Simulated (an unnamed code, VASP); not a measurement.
**AlAs: VASP beside the unnamed code**

```xyz
4
Lattice="3.9964 0.0000 0.0000 0.0000 5.6518 0.0000 0.0000 0.0000 4.0323" Properties=species:S:1:pos:R:3 pbc="T T T"
Al    0.0000    0.0000    0.0000
Al    1.9982    2.8259    2.0162
As    0.0000    1.4129    2.0162
As    1.9982    4.2388    0.0000
```

Alike in both runs: task single point; functional PBEsol; k mesh 4 × 4 × 4; occupations gaussian, width 0.1 eV; no spin polarisation.

|  | VASP | unnamed code |
| --- | --- | --- |
| version | VASP 6.6.1 | unnamed code |
| potentials or method | VASP PAW PBE potentials, release 64 (Al, As), cutoff 500 eV | scalar-relativistic, plane waves, PAW |
| valence electrons in the cell | 16 | 36 |

```tsv
	VASP	unnamed code	unnamed code less VASP
gap on the k mesh at the Fermi level (eV)	1.29	1.30	+0.012
least direct gap on the mesh (eV)	1.29	1.30	+0.012
pressure (GPa)	0.6	0.3	-0.28
traceless stress, the component that is largest in VASP (GPa)	0.91	0.90	-0.010
rms of the force components (eV/Å)	0.041	0.040	-0.0010
```

VASP's potentials were made for PBE, not for PBEsol. Atom by atom the forces differ by 0.001 eV/Å (rms over components). The functional is the same, so the differences come from potentials, cutoffs and numerics. VASP's potentials hold 16 valence electrons a cell and the unnamed code's 36, so a difference there can come from the potentials and not from the codes.

Cost of the runs:

|  | VASP | unnamed code |
| --- | --- | --- |
| wall time | not given | 1.4 s |
| run on | 1 core | 4 threads |
| processor | Intel Xeon Platinum 8259CL (Skylake/Cascade Lake) | Arm Neoverse V1 |
| launch command | `mpirun -np 1 vasp_std > vasp.out` | `dft run input.yaml --threads 4 --pin off --max-ram 10240MiB --backend cpu --events-out ev --progress --plain --runs-dir out` |

Each run was timed once on a host shared with other jobs, which can slow it. A time includes anything else that the run computed. The unnamed code was a development build.
